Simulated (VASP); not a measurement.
Wanted: the native input for a VASP 6.6.1 run.

```
Task                   : relaxation of the atoms
Functional             : LDA
Potentials or basis    : VASP PAW LDA potentials, release 64 (C)
Cutoff                 : 520 eV
k mesh                 : 10 × 10 × 10
Occupations            : gaussian, width 0.02 eV
Spin                   : no spin polarisation
Dipole correction      : no
Further INCAR settings : ALGO = Normal; EDIFF = 1e-07; IBRION = 2; EDIFFG = -0.002; NSW = 60
```

The structure of C lies in POSCAR:

```
C
1.0
    0.0000000000      1.7480899694      1.7705200701
    1.7480899694      0.0000000000      1.7705200701
    1.7480899694      1.7480899694      0.0000000000
C
2
Direct
    0.0000000000      0.0000000000      0.0000000000
    0.2500000000      0.2500000000      0.2500000000
```

This cell differs from its parent crystal: strained cell.

One way to write it, as run:

INCAR

```
SYSTEM = C
ALGO = Normal
EDIFF = 1E-7
EDIFFG = -0.002
ENCUT = 520
GGA_COMPAT = .FALSE.
IBRION = 2
ISIF = 2
ISMEAR = 0
LASPH = .TRUE.
LCHARG = .FALSE.
LREAL = .FALSE.
LWAVE = .FALSE.
NELM = 120
NELMIN = 4
NSW = 60
PREC = Accurate
SIGMA = 0.02
```

KPOINTS

```
k-points
0
G
  10 10 10
  0 0 0
```

Potentials or basis: VASP PAW LDA potentials, release 64 (C).

Run with:

```sh
$ cat potpaw_LDA.64/C/POTCAR > POTCAR
$ mpirun -np 1 vasp_std > vasp.out
```

It gave:

| Property | Result |
| --- | --- |
| Pressure after relaxing | 10.2 GPa |
| Band gap on the k mesh | 4.07 eV (least direct gap 5.56 eV) |

Caveat: the cell differs from its parent crystal (strained cell).

Wall time 9 s on 1 thread of Intel Xeon 8481C, with other jobs on the host, peak memory 0.11 GiB.
